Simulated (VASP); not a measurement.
# HfC in VASP: single point with PBEsol

Aim: the single point of HfC with PBEsol.

Program: VASP 6.6.1. These are calculated values, not measurements. Logs are shortened: lines on timing, memory, paths and dates and some standing lists are left out, and cuts for length are marked.

**1. The cell of the first run**

The cell holds a slab with vacuum, 10 atoms: a = 3.258 Å, b = 3.258 Å, c = 26.970 Å, α = 90.00°, β = 90.00°, γ = 120.00°.

**2. Single point, PBEsol**

INCAR

```
SYSTEM = HfC
  PREC = Accurate
  ENCUT = 640
  EDIFF = 1E-6
  ISMEAR = 0
  SIGMA = 0.1
  LREAL = .False.
  LASPH = .True.
  NELM = 300
  ALGO = Normal
  ISIF = 2
  LWAVE = .False.
  LCHARG = .False.
  LDIPOL = .True.
  IDIPOL = 3
  DIPOL = 0.5 0.5 0.500
  GGA = PS
  NBANDS = 46
  GGA_COMPAT = .False.
  NELMDL = -8
  AMIX = 0.1
  BMIX = 1E-4
  AMIX_MAG = 0.4
  BMIX_MAG = 1E-4
  KPAR = 4
```

KPOINTS

```
regular mesh
0
Gamma
  12 12 1
  0 0 0
```

POSCAR

```
HfC
1.0
    3.2578677663      0.0000000000      0.0000000000
   -1.6289338832      2.8213962478      0.0000000000
    0.0000000000      0.0000000000     26.9701705153
Hf C
5 5
Direct
    0.3333333333      0.6666666667      0.2831652653
    0.0000000000      0.0000000000      0.3789022918
    0.6666666667      0.3333333333      0.4755420671
    0.3333333333      0.6666666667      0.5735162769
    0.0000000000      0.0000000000      0.6727773053
    0.6666666667      0.3333333333      0.3254610610
    0.3333333333      0.6666666667      0.4265503915
    0.0000000000      0.0000000000      0.5254932483
    0.6666666667      0.3333333333      0.6235165129
    0.3333333333      0.6666666667      0.7150755799
```

Potentials or basis: VASP PAW PBE potentials, release 64 (Hf_pv, C).

The run is started by

```
cat potpaw_PBE.64/Hf_pv/POTCAR potpaw_PBE.64/C/POTCAR > POTCAR
mpirun -np 4 vasp_std > vasp.out
```

OUTCAR:

```text
SYSTEM = HfC
   PREC = Accurate
   ENCUT = 640
   EDIFF = 1E-6
   ISMEAR = 0
   LREAL = .False.
   LASPH = .True.
   NELM = 300
   ISIF = 2
   GGA = PS
   NELMDL = -8
   AMIX = 0.1
   AMIX_MAG = 0.4

 ion  position               nearest neighbor table
   1  0.333  0.667  0.283-   6 2.20   6 2.20   6 2.20   2 3.19   2 3.19   2 3.19
   2  0.000  0.000  0.379-   7 2.28   7 2.28   7 2.28   6 2.37   6 2.37   6 2.37   1 3.19   1 3.19
                             1 3.19   3 3.21   3 3.21   3 3.21
   3  0.667  0.333  0.476-   7 2.30   7 2.30   7 2.30   8 2.31   8 2.31   8 2.31   2 3.21   2 3.21
                             2 3.21   4 3.24   4 3.24   4 3.24
   4  0.333  0.667  0.574-   8 2.28   8 2.28   8 2.28   9 2.31   9 2.31   9 2.31   3 3.24   3 3.24
                             3 3.24   5 3.27   5 3.27   5 3.27
   5  0.000  0.000  0.673-  10 2.20  10 2.20  10 2.20   9 2.30   9 2.30   9 2.30   4 3.27   4 3.27
                             4 3.27
   6  0.667  0.333  0.325-   1 2.20   1 2.20   1 2.20   2 2.37   2 2.37   2 2.37
   7  0.333  0.667  0.427-   2 2.28   2 2.28   2 2.28   3 2.30   3 2.30   3 2.30
   8  0.000  0.000  0.525-   4 2.28   4 2.28   4 2.28   3 2.31   3 2.31   3 2.31
   9  0.667  0.333  0.624-   5 2.30   5 2.30   5 2.30   4 2.31   4 2.31   4 2.31
  10  0.333  0.667  0.715-   5 2.20   5 2.20   5 2.20

  LATTYP: Found a hexagonal cell.
 ALAT       =     3.2578677663
 C/A-ratio  =     8.2784730535

  Lattice vectors:

 A1 = (   3.2578677663,   0.0000000000,   0.0000000000)
 A2 = (  -1.6289338832,   2.8213962478,   0.0000000000)
 A3 = (   0.0000000000,   0.0000000000,  26.9701705153)

Analysis of symmetry for initial positions (statically):
=====================================================================
 Subroutine PRICEL returns:
 Original cell was already a primitive cell.

 Routine SETGRP: Setting up the symmetry group for a
 hexagonal supercell.

 Subroutine GETGRP returns: Found  6 space group operations
 (whereof  6 operations were pure point group operations)
 out of a pool of 24 trial point group operations.

The static configuration has the point symmetry C_3v.

Analysis of symmetry for dynamics (positions and initial velocities):
=====================================================================
 Subroutine PRICEL returns:
 Original cell was already a primitive cell.

 Routine SETGRP: Setting up the symmetry group for a
 hexagonal supercell.

 Subroutine GETGRP returns: Found  6 space group operations
 (whereof  6 operations were pure point group operations)
 out of a pool of 24 trial point group operations.

The dynamic configuration has the point symmetry C_3v.

 Subroutine INISYM returns: Found  6 space group operations
 (whereof  6 operations are pure point group operations),
 and found     1 'primitive' translations

----------------------------------------------------------------------------------------

                                     Primitive cell

  volume of cell :     247.9027

  direct lattice vectors                    reciprocal lattice vectors
     3.257867766  0.000000000  0.000000000     0.306949229  0.177217220  0.000000000
    -1.628933883  2.821396248  0.000000000     0.000000000  0.354434440  0.000000000
     0.000000000  0.000000000 26.970170515     0.000000000  0.000000000  0.037078001

  length of vectors
     3.257867766  3.257867766 26.970170515     0.354434440  0.354434440  0.037078001

  position of ions in fractional coordinates (direct lattice)
     0.333333333  0.666666667  0.283165265
     0.000000000  0.000000000  0.378902292
     0.666666667  0.333333333  0.475542067
     0.333333333  0.666666667  0.573516277
     0.000000000  0.000000000  0.672777305
     0.666666667  0.333333333  0.325461061
     0.333333333  0.666666667  0.426550392
     0.000000000  0.000000000  0.525493248
     0.666666667  0.333333333  0.623516513
     0.333333333  0.666666667  0.715075580

  ion indices of the primitive-cell ions
   primitive index   ion index
                 1           1
                 2           2
                 3           3
                 4           4
                 5           5
                 6           6
                 7           7
                 8           8
                 9           9
                10          10

----------------------------------------------------------------------------------------

 KPOINTS: regular mesh

Automatic generation of k-mesh.
 Grid dimensions read from file:
 generate k-points for:   12   12    1

 Generating k-lattice:

  Cartesian coordinates                     Fractional coordinates (reciprocal lattice)
     0.025579102  0.014768102  0.000000000     0.083333333  0.000000000  0.000000000
     0.000000000  0.029536203  0.000000000     0.000000000  0.083333333  0.000000000
     0.000000000  0.000000000  0.037078001     0.000000000  0.000000000  1.000000000

  Length of vectors
     0.029536203  0.029536203  0.037078001

  Shift w.r.t. Gamma in fractional coordinates (k-lattice)
     0.000000000  0.000000000  0.000000000

 Subroutine IBZKPT returns following result:
 ===========================================

 Found     19 irreducible k-points:

 Following reciprocal coordinates:
            Coordinates               Weight
  0.000000  0.000000  0.000000      1.000000
  0.083333 -0.000000  0.000000      6.000000
  0.166667 -0.000000  0.000000      6.000000
  0.250000  0.000000  0.000000      6.000000
  0.333333 -0.000000  0.000000      6.000000
  0.416667  0.000000  0.000000      6.000000
[... 11 lines left out ...]
  0.333333  0.250000  0.000000     12.000000
  0.333333  0.333333  0.000000      2.000000
   k-points           NKPTS =     19   k-points in BZ     NKDIM =     19   number of bands    NBANDS=     46
   number of dos      NEDOS =    301   number of ions     NIONS =     10
   total plane-waves  NPLWV = 175616
   dimension x,y,z NGX =    28 NGY =   28 NGZ =  224
   dimension x,y,z NGXF=    56 NGYF=   56 NGZF=  448
   ions per type =               5   5
   NGX,Y,Z   is equivalent  to a cutoff of  14.29, 14.29, 13.81 a.u.
   NGXF,Y,Z  is equivalent  to a cutoff of  28.58, 28.58, 27.62 a.u.
 SYSTEM =  HfC
   PREC   = accura    normal or accurate (medium, high low for compatibility)
   ISTART =      0    job   : 0-new  1-cont  2-samecut
   ICHARG =      2    charge: 1-file 2-atom 10-const
   ISPIN  =      1    spin polarized calculation?
   LNONCOLLINEAR =      F non collinear calculations
   LSORBIT =      F    spin-orbit coupling
   LASPH  =      T    aspherical Exc in radial PAW
   ENCUT  =  640.0 eV  47.04 Ry    6.86 a.u.   6.72  6.72 55.63*2*pi/ulx,y,z
   NELM   =    300;   NELMIN=  2; NELMDL= -8     # of ELM steps
   EDIFF  = 0.1E-05   stopping-criterion for ELM
   LREAL  =      F    real-space projection
   EDIFFG = 0.1E-04   stopping-criterion for IOM
   NSW    =      0    number of steps for IOM
   IBRION =     -1    ionic relax: 0-MD 1-quasi-New 2-CG
   NFREE  =      0    steps in history (QN), initial steepest desc. (CG)
   ISIF   =      2    stress and relaxation
   ISYM   =      2    0-nonsym 1-usesym 2-fastsym
   POTIM  = 0.5000    time-step for ionic-motion
   TEBEG  =    0.0;   TEEND  =   0.0 temperature during run
   PSTRESS=    0.0 pullay stress
   NELECT =      70.0000    total number of electrons
   NUPDOWN=      -1.0000    fix difference up-down
   EMIN   =  10.00;   EMAX   =-10.00  energy-range for DOS
   EFERMI =   0.00;   METHOD = LEGACY
   ISMEAR =     0;   SIGMA  =   0.10  broadening in eV -4-tet -1-fermi 0-gaus
   EFERMI_NEDOS =   21; number of points for ismear=-14 and -15
   IALGO  =     38    algorithm
   IMIX   =      4    mixing-type and parameters
     AMIX     =   0.10;   BMIX     =  0.00
     AMIX_MAG =   0.40;   BMIX_MAG =  0.00
  volume/ion in A,a.u.               =      24.79       167.29
  Fermi-wavevector in a.u.,A,eV,Ry     =   1.074023  2.029610 15.694679  1.153526
  Thomas-Fermi vector in A             =   2.209840
   LORBIT       =      0    0 simple, 1 ext, 2 COOP (PROOUT), +10 PAW based schemes
   GGA     = PS    functional components
   LHFCALC =     F    Hartree Fock is set to
   AEXX    =    0.0000 exact exchange contribution
   IVDW    =     0    specifies the selected vdW correction
   LEPSILON=     F    determine dielectric tensor
   LRPA    =     F    only Hartree local field effects (RPA)
 non-spin polarized calculation
 Gauss-broadening in eV      SIGMA  =   0.10
  energy-cutoff  :      640.00
  volume of cell :      247.90
 maximum number of plane-waves:      9171
 NGX is ok and might be reduce to    28

 dipolmoment           0.000000      0.000000     -0.011650 electrons x Angstroem

 number of electron      70.0000001 magnetization

 dipolmoment           0.000000      0.000000      0.108032 electrons x Angstroem

 Free energy of the ion-electron system (eV)
  ---------------------------------------------------
  ext. energy  EPLUGINS =         0.00000000
  ---------------------------------------------------
  free energy    TOTEN  =      -104.51769217 eV

  energy without entropy =     -104.48663758  energy(sigma->0) =     -104.50216488

 E-fermi :   0.1735     XC(G=0):  -6.9539

 val. band max:        0.1672526159   @ k =   0.3333   0.3333   0.0000
 cond. band min:       0.1756873674   @ k =   0.2500   0.0000   0.0000
 fundamental gap:      0.0084347515
 Fermi energy:         0.1735492784

 k-point     1 :       0.0000    0.0000    0.0000
  band No.  band energies     occupation
      1     -30.6203      2.00000
      2     -30.0837      2.00000
      3     -30.0837      2.00000
      4     -29.9778      2.00000
      5     -29.7434      2.00000
      6     -29.4326      2.00000
[... 38 lines left out ...]
     45       3.5312      0.00000
     46       3.8115      0.00000

 k-point     2 :       0.0833   -0.0000    0.0000
  band No.  band energies     occupation
      1     -30.6126      2.00000
      2     -30.1241      2.00000
      3     -30.0925      2.00000
      4     -29.9636      2.00000
      5     -29.7399      2.00000
      6     -29.4795      2.00000
[... 38 lines left out ...]
     45       3.5988      0.00000
     46       3.9869      0.00000

 k-point     3 :       0.1667   -0.0000    0.0000
  band No.  band energies     occupation
      1     -30.5919      2.00000
      2     -30.2291      2.00000
      3     -30.1164      2.00000
      4     -29.9281      2.00000
      5     -29.7377      2.00000
      6     -29.5825      2.00000
[... 38 lines left out ...]
     45       4.2350      0.00000
     46       4.3023      0.00000

 k-point     4 :       0.2500    0.0000    0.0000
  band No.  band energies     occupation
      1     -30.5660      2.00000
      2     -30.3657      2.00000
      3     -30.1488      2.00000
      4     -29.8908      2.00000
      5     -29.7722      2.00000
      6     -29.6934      2.00000
[... 675 lines left out ...]
     45       5.4148      0.00000
     46       5.5797      0.00000

 k-point    18 :       0.3333    0.2500    0.0000
  band No.  band energies     occupation
      1     -30.5464      2.00000
      2     -30.4896      2.00000
      3     -30.3821      2.00000
      4     -29.9273      2.00000
      5     -29.8697      2.00000
      6     -29.8318      2.00000
[... 38 lines left out ...]
     45       4.9583      0.00000
     46       5.2188      0.00000

 k-point    19 :       0.3333    0.3333    0.0000
  band No.  band energies     occupation
      1     -30.4954      2.00000
      2     -30.4861      2.00000
      3     -30.4556      2.00000
      4     -29.8696      2.00000
      5     -29.8586      2.00000
      6     -29.8343      2.00000
[... 38 lines left out ...]
     45       4.8083      0.00000
     46       5.3867      0.00000

------------------------ aborting loop because EDIFF is reached ----------------------------------------

 vacuum level on the upper side and lower side of the slab       (xc-potential included)         1.034        -1.151

  FORCE on cell =-STRESS in cart. coord.  units (eV):
  Direction    XX          YY          ZZ          XY          YZ          ZX
  --------------------------------------------------------------------------------------
  -------------------------------------------------------------------------------------
  Total        0.2611130      0.2611130     -0.2892863     -0.0000000      0.0000000      0.0000000
  in kB        1.6875549      1.6875549     -1.8696367     -0.0000000      0.0000000      0.0000000
  external PRESSURE =       0.5018244 kB  Pullay stress =       0.0000000 kB

 VOLUME and BASIS-vectors are now :
 -----------------------------------------------------------------------------
  energy-cutoff  :      640.00
  volume of cell :      247.90
      direct lattice vectors                 reciprocal lattice vectors
     3.257867766  0.000000000  0.000000000     0.306949229  0.177217220  0.000000000
    -1.628933883  2.821396248  0.000000000     0.000000000  0.354434440  0.000000000
     0.000000000  0.000000000 26.970170515     0.000000000  0.000000000  0.037078001

 POSITION                                       TOTAL-FORCE (eV/Angst)
 -----------------------------------------------------------------------------------
     -0.00000      1.88093      7.63702         0.000000     -0.000000      0.044218
      0.00000      0.00000     10.21906        -0.000000      0.000000     -0.008337
      1.62893      0.94047     12.82545        -0.000000      0.000000      0.003953
     -0.00000      1.88093     15.46783         0.000000     -0.000000      0.002292
      0.00000      0.00000     18.14492        -0.000000      0.000000     -0.048997
      1.62893      0.94047      8.77774        -0.000000     -0.000000     -0.008012
     -0.00000      1.88093     11.50414         0.000000     -0.000000     -0.007891
      0.00000      0.00000     14.17264        -0.000000      0.000000     -0.005390
      1.62893      0.94047     16.81635         0.000000      0.000000     -0.023403
     -0.00000      1.88093     19.28571        -0.000000      0.000000      0.051568
 -----------------------------------------------------------------------------------
    total drift:                                0.000000     -0.000000     -0.000360

  FREE ENERGIE OF THE ION-ELECTRON SYSTEM (eV)
  ---------------------------------------------------
  free  energy   TOTEN  =      -104.5176921747 eV

  energy  without entropy=     -104.4866375797  energy(sigma->0) =     -104.50216488

 vacuum level on the upper side and lower side of the slab         7.021         4.808
```

Wall time 68 min (4 MPI ranks of AMD EPYC 7R43 (Zen 3), shared host); peak memory 0.49 GiB.

What came out:

```yaml
Free_energy: -104.5177 eV
Largest_force: 0.052 eV/Å
Band_gap_on_the_k_mesh: zero (bands 35 and 36 overlap by 0.83 eV)
```

Forces in eV/Å, atoms in the order of the input:
```
Hf   0.000  0.000  0.044
Hf   0.000  0.000 -0.008
Hf   0.000  0.000  0.004
Hf   0.000  0.000  0.002
Hf   0.000  0.000 -0.049
C    0.000  0.000 -0.008
C    0.000  0.000 -0.008
C    0.000  0.000 -0.005
C    0.000  0.000 -0.023
C    0.000  0.000  0.052
```

Caveat: the PAW data sets were made with another functional, which shifts forces and pressure a little; spin-orbit coupling is left out, which moves the levels of the heavy elements.
